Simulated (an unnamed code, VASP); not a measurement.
# One calculation of Al4Pt, two programs

File INCAR:

```
SYSTEM = Al4Pt
PREC = Accurate
ENCUT = 600
EDIFF = 1E-7
ISMEAR = 0
SIGMA = 0.1
LREAL = .False.
LASPH = .True.
NELM = 80
ALGO = Fast
ISIF = 3
LWAVE = .False.
LCHARG = .False.
GGA = PE
IBRION = 2
NSW = 90
EDIFFG = -0.04
```

Contents of KPOINTS:

```
regular mesh
0
Gamma
  4 4 4
  0 0 0
```

POSCAR

```
Al4Pt
1.0
    4.1226098800      0.0000000000      0.0000000000
    0.0000000000      4.1226098800      0.0000000000
    0.0000000000      0.0000000000      4.1226098800
Al Pt
4 1
Direct
    0.0000000000      0.5000000000      0.5000000000
    0.5000000000      0.5000000000      0.0000000000
    0.5000000000      0.0000000000      0.5000000000
    0.0000000000      0.0000000000      0.0000000000
    0.5000000000      0.5000000000      0.5000000000
```

Input for the unnamed code:

```yaml
crystal:
  lattice:
    - [4.12260988, 0.0, 0.0]
    - [0.0, 4.12260988, 0.0]
    - [0.0, 0.0, 4.12260988]
  atoms:
    - { symbol: Al, position: [0.0, 0.5, 0.5] }
    - { symbol: Al, position: [0.5, 0.5, 0.0] }
    - { symbol: Al, position: [0.5, 0.0, 0.5] }
    - { symbol: Al, position: [0.0, 0.0, 0.0] }
    - { symbol: Pt, position: [0.5, 0.5, 0.5] }
basis:
  ecutwfc: 420
kpoints:
  mp_grid: { grid: [4, 4, 4] }
hamiltonian:
  xc: pbe
scf:
  occupations: { method: gaussian, width: 0.1 }
  lower_state_search: "off"
output:
  forces: true
  stress: true
  eigenvalues: true
relax:
  adjacent_minimum: "off"
  f_tol: 0.04
  max_steps: 70
  cell: { stress_tol: 0.4 }
```

Change from the starting cell: species swapped into the Fe4N type (Pm-3m, No. 221).

Alike in both runs: task relaxation of cell and atoms; functional PBE; k mesh 4 × 4 × 4; occupations gaussian, width 0.1 eV; no spin polarisation.

|  | VASP | unnamed code |
| --- | --- | --- |
| version | VASP 6.6.1 | unnamed code |
| potentials or method | VASP PAW PBE potentials, release 64 (Al, Pt), cutoff 600 eV | scalar-relativistic, plane waves, PAW |
| valence electrons in the cell | 22 | 30 |

|  | VASP | unnamed code | unnamed code less VASP |
| --- | --- | --- | --- |
| gap on the k mesh at the Fermi level, each at its own relaxed structure (eV) | none | none | - |
| relaxed volume (Å³/atom) | 21.87 | 21.78 | -0.091 |
| relaxed cell length with the largest relative difference (Å) | 4.782 | 4.775 | -0.0066 |

A gap of «none» marks a metal or a gap that the smearing closes. VASP's potentials hold 22 valence electrons a cell and the unnamed code's 30, so a difference there can come from the potentials and not from the codes.

The k mesh is coarse, so the values compare programs but aren't converged. Spin-orbit coupling is off throughout. Noted on VASP's run: the volume moved by over 15 %.

Time and hardware:

- unnamed code: 11 s of wall time on 1 thread of an Arm Neoverse V1, started by `dft run input.yaml --threads 1 --pin off --max-ram 2560MiB --backend cpu --events-out ev --progress --plain --runs-dir out`.

Each run was timed once on a shared host, so it is rough. The unnamed code's time covers its whole relaxation, of 8 steps. The unnamed code was a development build. These times show the scale of the cost.
